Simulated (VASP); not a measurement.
The system is LaGe.

```
Ge La
1.0
    -4.18834   -0.01367    0.00850
    -0.01605   -4.82786    0.00233
    -0.00372    2.41118    5.71408
Ge La
2 2
Direct
  0.73956 0.06832 0.19504
  0.23072 0.92157 0.88666
  0.78560 0.36564 0.71635
  0.24022 0.65587 0.32109
```

| Property | Result |
| --- | --- |
| Program | VASP 6.6.1 |
| Task | relaxation of cell and atoms |
| Functional | PBEsol |
| Potentials or basis | VASP PAW PBE potentials, release 64 (Ge_d, La) |
| Cutoff | 500 eV |
| k mesh | 4 × 4 × 3 |
| Occupations | fermi-dirac, width 0.05 eV |
| Spin | no spin polarisation |

At the start: pressure -5.5 GPa; volume 28.89 Å³/atom.

Where does the relaxation end?

Over 16 steps the energy falls by 150.4 meV/atom and the volume is 26.00 Å³/atom (-10.0 %); space group P1 (No. 1, to 0.1 Å) before, Cmcm (No. 63, to 0.1 Å).

Step by step:
| step | energy change (eV) | largest force (eV/Å) | pressure (GPa) | volume (Å³) |
| --- | --- | --- | --- | --- |
| 1 | 0.0000 | 1.4767 | -5.46 | 115.56 |
| 2 | -0.3722 | 1.2897 | 3.03 | 99.83 |
| 3 | -0.3782 | 1.3225 | 1.89 | 101.33 |
| 4 | -0.5255 | 0.6931 | 1.34 | 101.75 |
| 5 | -0.5599 | 0.2753 | 1.39 | 102.08 |
| 6 | -0.5869 | 0.1493 | -1.25 | 105.94 |
| 7 | -0.5892 | 0.1711 | -0.71 | 105.06 |
| 8 | -0.5979 | 0.1117 | 0.07 | 103.92 |
| 9 | -0.5980 | 0.1111 | 0.10 | 103.87 |
| 10 | -0.5999 | 0.0682 | 0.03 | 103.98 |
| 11 | -0.6009 | 0.0645 | -0.08 | 104.13 |
| 12 | -0.6014 | 0.0391 | 0.10 | 103.87 |
| 13 | -0.6014 | 0.0400 | 0.08 | 103.88 |
| 14 | -0.6016 | 0.0160 | -0.03 | 104.08 |
| 15 | -0.6016 | 0.0153 | -0.06 | 104.11 |
| 16 | -0.6017 | 0.0091 | 0.00 | 104.01 |

Final structure:
```
CELL_PARAMETERS angstrom
-4.10849 0.00019 0.00068
-0.00162 -4.50316 -0.00363
-0.00132 2.25636 5.62338
ATOMIC_POSITIONS crystal
Ge 0.74886 0.07725 0.17826
Ge 0.24921 0.92840 0.88123
La 0.74890 0.36282 0.75038
La 0.24913 0.64293 0.30928
```

Caveat: the k points lie up to 0.38 Å⁻¹ apart in the final cell, too coarse for converged energies and pressures of a metal; the PAW data sets were made with another functional, which shifts forces and pressure a little.

The PBEsol cell relaxation behind this (4 atoms in its input) took 16 min on one MPI rank of Intel Xeon Platinum 8375C (Ice Lake). The command was `mpirun -np 1 vasp_std > vasp.out`. The host was shared with other jobs.
